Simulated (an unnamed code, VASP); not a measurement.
## One calculation of TaSi3, two programs

The input INCAR:

```
ALGO = Normal
EDIFF = 1E-7
EDIFFG = -0.01
ENCUT = 600
GGA = PS
IBRION = 2
ISIF = 3
ISMEAR = 0
LASPH = True
LCHARG = False
LREAL = False
LWAVE = False
NELM = 60
NSW = 80
PREC = Accurate
SIGMA = 0.1
```

KPOINTS

```
k-points
0
Gamma
  12 12 12
```

The input POSCAR:

```
TaSi3
1.0
    3.8543714638      0.0000000000      0.0000000000
    0.0000000000      3.8543714638      0.0000000000
    0.0000000000      0.0000000000      3.8543714638
Ta Si
1 3
Direct
    0.5000000000      0.5000000000      0.5000000000
    0.5000000000      0.0000000000      0.0000000000
    0.0000000000      0.5000000000      0.0000000000
    0.0000000000      0.0000000000      0.5000000000
```

Input for the unnamed code:

```yaml
crystal:
  lattice:
    - [3.8543714638, 0.0, 0.0]
    - [0.0, 3.8543714638, 0.0]
    - [0.0, 0.0, 3.8543714638]
  atoms:
    - { symbol: Ta, position: [0.5, 0.5, 0.5] }
    - { symbol: Si, position: [0.5, 0.0, 0.0] }
    - { symbol: Si, position: [0.0, 0.5, 0.0] }
    - { symbol: Si, position: [0.0, 0.0, 0.5] }
basis:
  ecutwfc: 420
kpoints:
  mp_grid: { grid: [12, 12, 12] }
hamiltonian:
  xc: pbesol
scf:
  occupations: { method: gaussian, width: 0.1 }
output:
  forces: true
  stress: true
  eigenvalues: true
  write_density: true
  write_potential: true
  elf: true
  volumetric_format: npy
relax:
  adjacent_minimum: "off"
  f_tol: 0.01
  max_steps: 60
  cell: { stress_tol: 0.1 }
```

Alike in both runs: task relaxation of cell and atoms; functional PBEsol; k mesh 12 × 12 × 12; occupations gaussian, width 0.1 eV; no spin polarisation.

|  | VASP | unnamed code |
| --- | --- | --- |
| version | VASP 6.6.1 | unnamed code |
| potentials or method | VASP PAW PBE potentials, release 64 (Ta_pv, Si) | scalar-relativistic, plane waves, PAW |
| plane-wave cutoff (eV) | 600 | 420 |
| valence electrons in the cell | 23 | 25 |

```tsv
	VASP	unnamed code	unnamed code less VASP
gap on the k mesh at the Fermi level, each at its own relaxed structure (eV)	none	none	-
relaxed volume (Å³/atom)	14.35	14.33	-0.023
relaxed length of the cell vector where the two differ most in proportion (Å)	3.858	3.856	-0.0021
```

VASP's potentials were made for PBE, not for PBEsol. A gap of «none» marks a metal or a gap that the smearing closes. VASP's potentials hold 23 valence electrons a cell and the unnamed code's 25, so a difference there can come from the potentials and not from the codes.

Neither program's run includes spin-orbit coupling.

Cost of the runs:

- unnamed code: 13 s of wall time on 1 thread of an Arm Neoverse V2, started by `dft run input.yaml --threads 1 --pin off --max-ram 2560MiB --backend cpu --events-out ev --progress --plain --runs-dir out`.

Each time is that of a single run on a host shared with other jobs, which can slow it. The unnamed code's time covers its whole relaxation, of 3 steps. The unnamed code was a development build. These times show the scale of the cost.
